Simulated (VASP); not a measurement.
# CF4 in VASP: further runs

CF4 is run at these levels: PBE+D3(BJ); tasks: single point.

Everything below comes from runs of VASP 6.6.1. Logs are shortened: lines on timing, memory, paths and dates and some standing lists are left out, and cuts for length are marked.

### 1 The cell of the first run

The cell holds a disordered packing, 30 atoms: a = 8.173 Å, b = 8.173 Å, c = 8.173 Å, α = 90.00°, β = 90.00°, γ = 90.00°.

### 2 Single point, PBE+D3(BJ)

INCAR

```
SYSTEM = CF4
PREC = Accurate
ENCUT = 520
EDIFF = 1E-6
ISMEAR = -1
SIGMA = 0.05
LREAL = Auto
LASPH = .TRUE.
NELM = 60
ALGO = Normal
ISIF = 2
LWAVE = .FALSE.
LCHARG = .TRUE.
GGA = PE
IVDW = 12
LELF = .TRUE.
LVHAR = .TRUE.
NBANDS = 117
```

KPOINTS

```
Automatic mesh
0
G
  1 1 1
  0 0 0
```

POSCAR

```
CF4
1.0
    8.1733020000      0.0000000000      0.0000000000
    0.0000000000      8.1733020000      0.0000000000
    0.0000000000      0.0000000000      8.1733020000
C F
6 24
Direct
    0.8007117311      1.0031971281      0.0891096897
    0.3095142261      0.7534959401      0.1025243693
    0.0959864205      0.7775150085      0.6193399663
    0.6735300346      0.4543537070      0.7759156016
    0.1565110525      0.3177883324      0.3903166230
    0.6178983133      0.9784966996      0.5599861737
    0.6438793009      1.0121442804      0.0426895500
    0.8381638394      0.8480559700      0.1262983796
    0.8974997172      1.0549965547     -0.0328399517
    0.8232390214      1.0981553020      0.2201434369
    0.3116930781      0.8601149322      0.2271451383
    0.3224246027      0.8354421430     -0.0391603040
    0.4351705152      0.6492514429      0.1164475605
    0.1688968203      0.6698831349      0.1052681050
   -0.0087176873      0.7607347303      0.7438555962
    0.0167633809      0.7540006267      0.4781240485
    0.1600071222      0.9277161085      0.6215125449
    0.2156506239      0.6669052318      0.6336987291
    0.7209890632      0.5478897649      0.9013086526
    0.6120856705      0.3139305076      0.8332924512
    0.5589336016      0.5324444017      0.6893567139
    0.8020235832      0.4224006933      0.6797904363
    0.0233613921      0.3965860168      0.3365366124
    0.1394380646      0.2845437295      0.5498072615
    0.1749489820      0.1785034378      0.3070203722
    0.2888142526      0.4118895778      0.3681062388
    0.6285221632      0.8595526448      0.4485488746
    0.5176677987      1.0961246459      0.5048651258
    0.5588994665      0.9171630082      0.7001037299
    0.7670136489      1.0418029988      0.5868650736
```

Potentials or basis: VASP PAW PBE potentials, release 64 (C, F).

The run is started by

```bash
$ cat potpaw_PBE.64/C/POTCAR potpaw_PBE.64/F/POTCAR > POTCAR
$ mpirun -np 1 vasp_gam > vasp.out
```

OUTCAR:

```text
SYSTEM = CF4
   PREC = Accurate
   ENCUT = 520
   EDIFF = 1E-6
   ISMEAR = -1
   LREAL = Auto
   LASPH = .TRUE.
   NELM = 60
   ISIF = 2
   GGA = PE
   IVDW = 12
 IVDW          = 12

 ion  position               nearest neighbor table
   1  0.801  0.003  0.089-  10 1.34   7 1.34   8 1.34   9 1.34
   2  0.310  0.753  0.103-  14 1.34  13 1.34  11 1.34  12 1.34
   3  0.096  0.778  0.619-  17 1.33  15 1.34  18 1.34  16 1.34
   4  0.674  0.454  0.776-  21 1.34  19 1.34  22 1.34  20 1.34
   5  0.157  0.318  0.390-  25 1.33  23 1.34  24 1.34  26 1.34
   6  0.618  0.978  0.560-  27 1.33  29 1.34  28 1.34  30 1.34
   7  0.644  0.012  0.043-   1 1.34
   8  0.838  0.848  0.126-   1 1.34
   9  0.897  0.055  0.967-   1 1.34
  10  0.823  0.098  0.220-   1 1.34
  11  0.312  0.860  0.227-   2 1.34
  12  0.322  0.835  0.961-   2 1.34
[... 16 lines left out ...]
  29  0.559  0.917  0.700-   6 1.34
  30  0.767  0.042  0.587-   6 1.34

  LATTYP: Found a simple cubic cell.
 ALAT       =     8.1733020000

  Lattice vectors:

 A1 = (   8.1733020000,   0.0000000000,   0.0000000000)
 A2 = (   0.0000000000,   8.1733020000,   0.0000000000)
 A3 = (   0.0000000000,   0.0000000000,   8.1733020000)

Analysis of symmetry for initial positions (statically):
=====================================================================
 Subroutine PRICEL returns:
 Original cell was already a primitive cell.

 Routine SETGRP: Setting up the symmetry group for a
 simple cubic supercell.

 Subroutine GETGRP returns: Found  1 space group operations
 (whereof  1 operations were pure point group operations)
 out of a pool of 48 trial point group operations.

The static configuration has the point symmetry C_1 .

Analysis of symmetry for dynamics (positions and initial velocities):
=====================================================================
 Subroutine PRICEL returns:
 Original cell was already a primitive cell.

 Routine SETGRP: Setting up the symmetry group for a
 simple cubic supercell.

 Subroutine GETGRP returns: Found  1 space group operations
 (whereof  1 operations were pure point group operations)
 out of a pool of 48 trial point group operations.

The dynamic configuration has the point symmetry C_1 .

 Subroutine INISYM returns: Found  1 space group operations
 (whereof  1 operations are pure point group operations),
 and found     1 'primitive' translations

----------------------------------------------------------------------------------------

                                     Primitive cell

  volume of cell :     546.0000

  direct lattice vectors                    reciprocal lattice vectors
     8.173302000  0.000000000  0.000000000     0.122349572  0.000000000  0.000000000
     0.000000000  8.173302000  0.000000000     0.000000000  0.122349572  0.000000000
     0.000000000  0.000000000  8.173302000     0.000000000  0.000000000  0.122349572

  length of vectors
     8.173302000  8.173302000  8.173302000     0.122349572  0.122349572  0.122349572

  position of ions in fractional coordinates (direct lattice)
     0.800711731  0.003197128  0.089109690
     0.309514226  0.753495940  0.102524369
     0.095986420  0.777515009  0.619339966
     0.673530035  0.454353707  0.775915602
     0.156511053  0.317788332  0.390316623
     0.617898313  0.978496700  0.559986174
[... 22 lines left out ...]
     0.558899467  0.917163008  0.700103730
     0.767013649  0.041802999  0.586865074

  ion indices of the primitive-cell ions
   primitive index   ion index
                 1           1
                 2           2
                 3           3
                 4           4
                 5           5
                 6           6
[... 22 lines left out ...]
                29          29
                30          30

----------------------------------------------------------------------------------------

 KPOINTS: Automatic mesh

Automatic generation of k-mesh.
 Grid dimensions read from file:
 generate k-points for:    1    1    1

 Generating k-lattice:

  Cartesian coordinates                     Fractional coordinates (reciprocal lattice)
     0.122349572  0.000000000  0.000000000     1.000000000  0.000000000  0.000000000
     0.000000000  0.122349572  0.000000000     0.000000000  1.000000000  0.000000000
     0.000000000  0.000000000  0.122349572     0.000000000  0.000000000  1.000000000

  Length of vectors
     0.122349572  0.122349572  0.122349572

  Shift w.r.t. Gamma in fractional coordinates (k-lattice)
     0.000000000  0.000000000  0.000000000

 Subroutine IBZKPT returns following result:
 ===========================================

 Found      1 irreducible k-points:

 Following reciprocal coordinates:
            Coordinates               Weight
  0.000000  0.000000  0.000000      1.000000
   k-points           NKPTS =      1   k-points in BZ     NKDIM =      1   number of bands    NBANDS=    117
   number of dos      NEDOS =    301   number of ions     NIONS =     30
   total plane-waves  NPLWV = 262144
   dimension x,y,z NGX =    64 NGY =   64 NGZ =   64
   dimension x,y,z NGXF=   128 NGYF=  128 NGZF=  128
   ions per type =               6  24
   NGX,Y,Z   is equivalent  to a cutoff of  13.02, 13.02, 13.02 a.u.
   NGXF,Y,Z  is equivalent  to a cutoff of  26.04, 26.04, 26.04 a.u.
 SYSTEM =  CF4
   PREC   = accura    normal or accurate (medium, high low for compatibility)
   ISTART =      0    job   : 0-new  1-cont  2-samecut
   ICHARG =      2    charge: 1-file 2-atom 10-const
   ISPIN  =      1    spin polarized calculation?
   LNONCOLLINEAR =      F non collinear calculations
   LSORBIT =      F    spin-orbit coupling
   LASPH  =      T    aspherical Exc in radial PAW
   ENCUT  =  520.0 eV  38.22 Ry    6.18 a.u.  15.20 15.20 15.20*2*pi/ulx,y,z
   NELM   =     60;   NELMIN=  2; NELMDL= -5     # of ELM steps
   EDIFF  = 0.1E-05   stopping-criterion for ELM
   LREAL  =      T    real-space projection
   EDIFFG = 0.1E-04   stopping-criterion for IOM
   NSW    =      0    number of steps for IOM
[... 5 lines left out ...]
   TEBEG  =    0.0;   TEEND  =   0.0 temperature during run
   PSTRESS=    0.0 pullay stress
   NELECT =     192.0000    total number of electrons
   NUPDOWN=      -1.0000    fix difference up-down
   EMIN   =  10.00;   EMAX   =-10.00  energy-range for DOS
   EFERMI =   0.00;   METHOD = LEGACY
   ISMEAR =    -1;   SIGMA  =   0.05  broadening in eV -4-tet -1-fermi 0-gaus
   EFERMI_NEDOS =   21; number of points for ismear=-14 and -15
   IALGO  =     38    algorithm
   IMIX   =      4    mixing-type and parameters
     AMIX     =   0.40;   BMIX     =  1.00
     AMIX_MAG =   1.60;   BMIX_MAG =  1.00
  volume/ion in A,a.u.               =      18.20       122.82
  Fermi-wavevector in a.u.,A,eV,Ry     =   1.155521  2.183617 18.166878  1.335228
  Thomas-Fermi vector in A             =   2.292148
   LORBIT       =      0    0 simple, 1 ext, 2 COOP (PROOUT), +10 PAW based schemes
   GGA     = PE    functional components
   LHFCALC =     F    Hartree Fock is set to
   AEXX    =    0.0000 exact exchange contribution
   IVDW    =    12    specifies the selected vdW correction
   LEPSILON=     F    determine dielectric tensor
   LRPA    =     F    only Hartree local field effects (RPA)
 non-spin polarized calculation
  energy-cutoff  :      520.00
  volume of cell :      546.00
 maximum number of plane-waves:      7386
 NGX is ok and might be reduce to    64
   NGX = 31   NGY = 31   NGZ = 31

 number of electron     191.9999972 magnetization

 Free energy of the ion-electron system (eV)
  ---------------------------------------------------
  ext. energy  EPLUGINS =         0.00000000
  ---------------------------------------------------
  free energy    TOTEN  =      -153.66632049 eV

  energy without entropy =     -153.66632049  energy(sigma->0) =     -153.66632049

 E-fermi :  -5.1133     XC(G=0):  -6.6161

 val. band max:       -6.3959883739   @ k =   0.0000   0.0000   0.0000
 cond. band min:       2.4615789051   @ k =   0.0000   0.0000   0.0000
 fundamental gap:      8.8575672789
 Fermi energy:        -5.1133108408

 k-point     1 :       0.0000    0.0000    0.0000
  band No.  band energies     occupation
      1     -30.8688      2.00000
      2     -30.8445      2.00000
      3     -30.8312      2.00000
      4     -30.8123      2.00000
      5     -30.7892      2.00000
      6     -30.7616      2.00000
[... 100 lines left out ...]
    107       6.0544      0.00000
    108       6.2141      0.00000
 [bands above 108 left out]

------------------------ aborting loop because EDIFF is reached ----------------------------------------

 Edisp (eV)   -0.88432

 E8    (eV) :    -0.2012

  FORCE on cell =-STRESS in cart. coord.  units (eV):
  Direction    XX          YY          ZZ          XY          YZ          ZX
  --------------------------------------------------------------------------------------
  -------------------------------------------------------------------------------------
  Total       2.36830     2.91197     2.71228     0.07247     0.43291     0.07108
  in kB       6.94952     8.54486     7.95888     0.21266     1.27032     0.20856
  external pressure =        7.82 kB  Pullay stress =        0.00 kB

 VOLUME and BASIS-vectors are now :
 -----------------------------------------------------------------------------
  energy-cutoff  :      520.00
  volume of cell :      546.00
      direct lattice vectors                 reciprocal lattice vectors
     8.173302000  0.000000000  0.000000000     0.122349572  0.000000000  0.000000000
     0.000000000  8.173302000  0.000000000     0.000000000  0.122349572  0.000000000
     0.000000000  0.000000000  8.173302000     0.000000000  0.000000000  0.122349572

 POSITION                                       TOTAL-FORCE (eV/Angst)
 -----------------------------------------------------------------------------------
      6.54446      0.02613      0.72832         0.006457     -0.099281     -0.121766
      2.52975      6.15855      0.83796         0.039705      0.045029     -0.027533
      0.78453      6.35486      5.06205        -0.002275      0.008228     -0.022537
      5.50496      3.71357      6.34179         0.016387      0.016356      0.000116
      1.27921      2.59738      3.19018        -0.013860      0.063339      0.079587
      5.05027      7.99755      4.57694         0.001355      0.088898      0.145356
[... 22 lines left out ...]
      4.56805      7.49625      5.72216        -0.081822     -0.057349      0.146941
      6.26903      0.34167      4.79663         0.169269      0.100087      0.034167
 -----------------------------------------------------------------------------------
    total drift:                               -0.009567     -0.008058     -0.011911

  FREE ENERGIE OF THE ION-ELECTRON SYSTEM (eV)
  ---------------------------------------------------
  free  energy   TOTEN  =      -154.5506432828 eV

  energy  without entropy=     -154.5506432827  energy(sigma->0) =     -154.55064328
```

Run time: 1.7 min. Hardware: 1 thread of Intel Xeon Platinum 8259CL at 2.50GHz (Skylake/Cascade Lake), shared host; peak memory 0.52 GiB.

What came out:

```
Free energy                : -154.5506 eV
Pressure                   : 0.8 GPa
Largest force              : 0.452 eV/Å
Dispersion energy per atom : -0.029 eV
```

Forces in eV/Å, atoms in the order of the input:
```
C    0.006 -0.099 -0.122
C    0.040  0.045 -0.028
C   -0.002  0.008 -0.023
C    0.016  0.016  0.000
C   -0.014  0.063  0.080
C    0.001  0.089  0.145
F   -0.267 -0.013 -0.102
F    0.053 -0.211  0.043
F    0.127  0.078 -0.185
F    0.076  0.258  0.364
F    0.044  0.125  0.186
F   -0.022  0.094 -0.156
F    0.214 -0.126  0.049
F   -0.268 -0.147 -0.044
F   -0.278 -0.048  0.328
F   -0.203 -0.062 -0.352
F    0.169  0.395  0.013
F    0.307 -0.290  0.031
F    0.125  0.238  0.302
F   -0.168 -0.371  0.146
F   -0.294  0.201 -0.216
F    0.318 -0.083 -0.234
F   -0.239  0.158 -0.098
F   -0.033 -0.046  0.285
F    0.046 -0.376 -0.224
F    0.265  0.196 -0.032
F    0.026 -0.322 -0.278
F   -0.133  0.185 -0.062
F   -0.082 -0.057  0.147
F    0.169  0.100  0.034
```

Stress tensor (GPa, compression positive):
```
0.69 0.02 0.02
0.02 0.85 0.13
0.02 0.13 0.80
```

Caveat: the k points lie up to 0.77 Å⁻¹ apart.

[end of part 1 of 2]
